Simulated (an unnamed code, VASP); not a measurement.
# Sc2SiF2 in VASP and in the unnamed code

```
Sc Si F
1.0
    -1.72744    1.72744    6.03655
     1.72744   -1.72744    6.03655
     1.72744    1.72744   -6.03655
Sc Si F
2 1 2
Direct
  0.36944 0.36944 0.00000
  0.63056 0.63056 0.00000
  0.00000 0.00000 0.00000
  0.75000 0.25000 0.50000
  0.25000 0.75000 0.50000
```

Change from the starting cell: species swapped into the HoCo2B2 type (I4/mmm, No. 139).

Alike in both runs: functional PBE; k mesh 16 × 16 × 16; occupations gaussian, width 0.1 eV; no spin polarisation.

The unnamed code relaxed the structure, and its values are those at the end. VASP's run is a single point on that final structure, the one shown.

|  | VASP | unnamed code |
| --- | --- | --- |
| version | VASP 6.6.1 | unnamed code |
| potentials or method | VASP PAW PBE potentials, release 64 (Sc_sv, Si, F) | scalar-relativistic, plane waves, PAW |
| plane-wave cutoff (eV) | 600 | 420 |
| valence electrons in the cell | 40 | 40 |

VASP gave:

```
gap on the k mesh at the Fermi level (eV) : none
pressure (GPa)                            : 0.2
rms of the force components (eV/Å)        : 0.019
```

Q: Estimate the unnamed code's values.

A: gap on the k mesh at the Fermi level (eV): none; pressure (GPa): 0.0; rms of the force components (eV/Å): 0.000.

A gap of «none» marks a metal or a gap that the smearing closes. With one functional, cell and mesh, what is left measures potentials, basis and numerics.

How long it took:

|  | VASP | unnamed code |
| --- | --- | --- |
| wall time | not given | 7.1 min |
| run on | 1 core | 1 thread |
| processor | Intel Xeon 6975P-C (Granite Rapids) | Intel Xeon at 2.5 GHz (Skylake/Cascade Lake) |
| launch command | `mpirun -np 1 vasp_std > vasp.out` | `dft run input.yaml --threads 1 --pin off --max-ram 2560MiB --backend cpu --events-out ev --progress --plain --runs-dir out` |

Each run was timed once on a host shared with other jobs, which can slow it. The unnamed code's time covers its whole relaxation, of 5 steps. The unnamed code was a development build.
